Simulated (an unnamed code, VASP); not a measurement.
**Two plane-wave programs on V**

```xyz
1
Lattice="-1.4637 1.4637 1.4637 1.4637 -1.4637 1.4637 1.4637 1.4637 -1.4637" Properties=species:S:1:pos:R:3 pbc="T T T"
V     0.0000    0.0000    0.0000
```

Alike in both runs: task single point; functional LDA; k mesh 15 × 15 × 15; occupations fermi-dirac, width 0.6 eV; no spin polarisation.

|  | VASP | unnamed code |
| --- | --- | --- |
| version | VASP 6.6.1 | unnamed code |
| potentials or method | VASP PAW LDA potentials, release 64 (V_sv), cutoff 520 eV | plane waves (420 eV) with PAW, scalar-relativistic |
| valence electrons in the cell | 13 | 13 |

The unnamed code gave:

| Item | Value |
| --- | --- |
| pressure (GPa) | 10.7 |

What did VASP give for the same quantities?

Pressure (GPa): 11.3.

LDA's correlation is that of Perdew and Zunger in VASP and of Perdew and Wang (1992) in the unnamed code.

How long it took:

- unnamed code: 0.58 s of wall time on 2 threads of an Arm Neoverse V2, started by `dft run input.yaml --threads 2 --pin off --max-ram 5120MiB --backend cpu --events-out ev --progress --plain --runs-dir out`.

Each time is that of a single run on a host shared with other jobs, which can slow it. A run may also have computed things that aren't shown. The unnamed code was a development build.
